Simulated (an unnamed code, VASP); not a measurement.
One calculation of SiMo3, two programs

File INCAR:

```
PREC = Accurate
ENCUT = 520
EDIFF = 1E-6
ISMEAR = 0
SIGMA = 0.15
LREAL = False
LASPH = True
NELM = 80
ALGO = Fast
ISIF = 2
LWAVE = False
LCHARG = False
GGA = PS
NBANDS = 56
```

KPOINTS

```
Automatic mesh
0
Gamma
  8 8 8
```

The input POSCAR:

```
SiMo3
1.0
    4.4726583543      0.0000000000      0.0000000000
    0.0000000000      4.4726583543      0.0000000000
    0.0000000000      0.0000000000      4.4726583543
Si Mo
2 6
Direct
    0.0000000000      0.0000000000      0.0000000000
    0.5000000000      0.5000000000      0.5000000000
    0.2500000000      0.0000000000      0.5000000000
    0.5000000000      0.7500000000      0.0000000000
    0.7500000000      0.0000000000      0.5000000000
    0.5000000000      0.2500000000      0.0000000000
    0.0000000000      0.5000000000      0.7500000000
    0.0000000000      0.5000000000      0.2500000000
```

Input for the unnamed code:

```yaml
crystal:
  lattice:
    - [4.4726583543, 0.0, 0.0]
    - [0.0, 4.4726583543, 0.0]
    - [0.0, 0.0, 4.4726583543]
  atoms:
    - { symbol: Si, position: [0.0, 0.0, 0.0] }
    - { symbol: Si, position: [0.5, 0.5, 0.5] }
    - { symbol: Mo, position: [0.25, 0.0, 0.5] }
    - { symbol: Mo, position: [0.5, 0.75, 0.0] }
    - { symbol: Mo, position: [0.75, 0.0, 0.5] }
    - { symbol: Mo, position: [0.5, 0.25, 0.0] }
    - { symbol: Mo, position: [0.0, 0.5, 0.75] }
    - { symbol: Mo, position: [0.0, 0.5, 0.25] }
basis:
  ecutwfc: 420
kpoints:
  mp_grid: { grid: [8, 8, 8] }
hamiltonian:
  xc: pbesol
scf:
  occupations: { method: gaussian, width: 0.15 }
output:
  forces: true
  stress: true
  eigenvalues: true
```

Change from the starting cell: strain -0.080 along x and y, -0.080 along z, atoms carried along.

Alike in both runs: task single point; functional PBEsol; k mesh 8 × 8 × 8; occupations gaussian, width 0.15 eV; no spin polarisation.

|  | VASP | unnamed code |
| --- | --- | --- |
| version | VASP 6.6.1 | unnamed code |
| potentials or method | VASP PAW PBE potentials, release 64 (Si, Mo_sv) | scalar-relativistic, plane waves, PAW |
| plane-wave cutoff (eV) | 520 | 420 |
| valence electrons in the cell | 92 | 92 |

```csv
,VASP,unnamed code,unnamed code less VASP
gap on the k mesh at the Fermi level (eV),none,none,-
pressure (GPa),114.9,112.7,-2.18
```

VASP's potentials were made for PBE, not for PBEsol. A gap of «none» marks a metal or a gap that the smearing closes. Both programs put the cell under a high pressure, so it lies far from rest at this level. With one functional, cell and mesh, what is left measures potentials, basis and numerics.

Noted on VASP's run: the cell as given lies far from equilibrium.

Cost of the runs:

|  | unnamed code | VASP |
| --- | --- | --- |
| wall time | 17 s | not given |
| run on | 2 threads | 1 core |
| processor | AMD EPYC (Zen 3) | Intel Xeon 8259CL |
| launch command | `dft run input.yaml --threads 2 --pin off --max-ram 5120MiB --backend cpu --events-out ev --progress --plain --runs-dir out` | `mpirun -np 1 vasp_std > vasp.out` |

Each run was timed once on a host shared with other jobs, which can slow it. A run may also have computed things that aren't shown. The unnamed code was a development build. These times show the scale of the cost.
